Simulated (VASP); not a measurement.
Si: single point with PBE+D3(BJ)

The system is Si.

```
CELL_PARAMETERS angstrom
0.00000 5.66470 5.66470
5.66470 0.00000 5.66470
5.66470 5.66470 0.00000
ATOMIC_POSITIONS crystal
Si 0.06031 0.06095 0.93670
Si 0.14400 0.23512 0.05335
Si 0.00029 0.10535 0.37111
Si 0.22310 0.10772 0.60946
Si 0.93202 0.65266 0.93177
Si 0.11315 0.65337 0.11855
Si 0.00845 0.53232 0.45733
Si 0.04814 0.76659 0.51346
Si 0.54635 0.92570 0.01615
Si 0.57924 0.10361 0.21468
Si 0.56934 0.99496 0.54862
Si 0.64967 0.26520 0.50843
Si 0.41458 0.37876 0.04262
Si 0.49487 0.57156 0.16086
Si 0.39105 0.70890 0.45062
Si 0.66473 0.60226 0.62803
```

```
Program                : VASP 6.6.1
Task                   : single point
Functional             : PBE
Dispersion             : D3(BJ)
Potentials or basis    : VASP PAW PBE potentials, release 64 (Si)
Cutoff                 : 520 eV
k mesh                 : 2 × 2 × 2
Occupations            : fermi-dirac, width 0.3 eV
Spin                   : no spin polarisation
Dipole correction      : no
Further INCAR settings : LREAL = Auto; ALGO = Normal; EDIFF = 1e-06; NBANDS = 46
```

The pressure is -4.0 GPa. The largest force is 3.537 eV/Å. The band gap on the k mesh is zero (bands 32 and 33 overlap by 0.13 eV) and the dispersion energy per atom is -0.362 eV.

Forces in eV/Å, atoms in the order of the input:
```
Si   1.320  1.197 -1.804
Si  -1.659 -1.751  1.942
Si   1.994  1.277 -1.099
Si  -0.842 -2.167  0.447
Si  -0.131 -0.315 -0.110
Si  -0.447 -1.859  1.351
Si  -0.332  1.472 -0.767
Si   0.609  1.693 -0.971
Si   0.103  0.782 -0.431
Si  -2.144  2.567 -0.701
Si  -0.413  0.664 -0.310
Si   0.505 -0.696  0.161
Si   0.431 -2.968  1.875
Si   0.566  0.783  0.659
Si  -0.807  0.537  0.960
Si   1.245 -1.216 -1.200
```

Stress tensor (GPa, compression positive):
```
-3.64  0.48 -3.03
 0.48 -4.35 -1.08
-3.03 -1.08 -4.00
```

Levels at points of the mesh, in eV from the Fermi level:
```csv
k point,band 29,band 30,band 31,band 32,band 33,band 34,band 35,band 36
"(0.00, 0.00, 0.00)",-0.65,-0.54,-0.38,-0.29,0.09,0.16,0.35,0.45
"(0.50, 0.00, 0.00)",-0.85,-0.72,-0.28,-0.01,0.10,0.63,0.64,0.83
"(0.00, 0.50, 0.00)",-0.85,-0.53,-0.41,-0.29,0.00,0.22,0.50,0.78
"(0.00, 0.00, 0.50)",-1.11,-0.80,-0.52,0.01,0.05,0.35,0.53,0.69
"(0.50, 0.50, 0.50)",-0.99,-0.56,-0.23,0.05,0.15,0.37,0.46,0.84
"(0.50, 0.50, 0.00)",-1.04,-0.61,-0.45,-0.05,0.15,0.62,0.94,1.11
"(0.00, 0.50, 0.50)",-1.19,-0.54,-0.25,0.13,0.35,0.71,0.94,1.23
"(0.50, 0.00, 0.50)",-0.92,-0.86,-0.78,-0.18,0.34,0.38,0.67,1.08
```

Run time: 2.9 min on 1 thread of Intel(R) Xeon(R) Platinum 8259CL CPU @ 2.50GHz (Skylake/Cascade Lake), with other jobs on the host, peak memory 0.48 GiB.

Caveat: the k points lie up to 0.48 Å⁻¹ apart; the atoms stand as in a frame of molecular dynamics; so wide a smearing shifts energies and pressures; semilocal functionals underestimate gaps, and a narrow one can read as zero; forces of over 1 eV/Å act on the atoms, so gaps and moduli don't describe the material at rest.
